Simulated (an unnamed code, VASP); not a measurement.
# Two plane-wave programs on Ga4AsP3

```
Ga P As
1.0
     5.56418    0.00000    0.00000
     0.00000    5.56418    0.00000
     0.00000    0.00000    5.56418
Ga P As
4 3 1
Direct
  0.75442 0.75442 0.24558
  0.75442 0.24558 0.75442
  0.24558 0.75442 0.75442
  0.24558 0.24558 0.24558
  0.50000 0.00000 0.00000
  0.00000 0.50000 0.00000
  0.00000 0.00000 0.50000
  0.50000 0.50000 0.50000
```

Alike in both runs: functional PBE; k mesh 6 × 6 × 6; no spin polarisation.

The unnamed code relaxed the structure, and its values are those at the end. VASP's run is a single point on that final structure, the one shown.

|  | VASP | unnamed code |
| --- | --- | --- |
| version | VASP 6.6.1 | unnamed code |
| potentials or method | VASP PAW PBE potentials, release 64 (Ga_d, P, As) | scalar-relativistic, plane waves, PAW |
| plane-wave cutoff (eV) | 520 | 420 |
| occupations | gaussian, width 0.01 eV | fixed |
| valence electrons in the cell | 72 | 82 |

```tsv
	VASP	unnamed code	unnamed code less VASP
gap on the k mesh at the Fermi level (eV)	1.16	1.16	+0.003
least direct gap on the mesh (eV)	1.16	1.16	+0.003
pressure (GPa)	0.0	0.0	-0.04
rms of the force components (eV/Å)	0.006	0.001	-0.0055
```

VASP's potentials hold 72 valence electrons a cell and the unnamed code's 82, so a difference there can come from the potentials and not from the codes.

Time and hardware:

- unnamed code: 16 s of wall time on 4 threads of an Arm Neoverse V1, started by `dft run input.yaml --threads 4 --pin off --max-ram 8192MiB --backend cpu --events-out ev --progress --plain --runs-dir out`.

Each time is that of a single run on a shared host, so it is rough. The unnamed code's time covers its whole relaxation, of 3 steps. The unnamed code was a development build. These times show the scale of the cost.
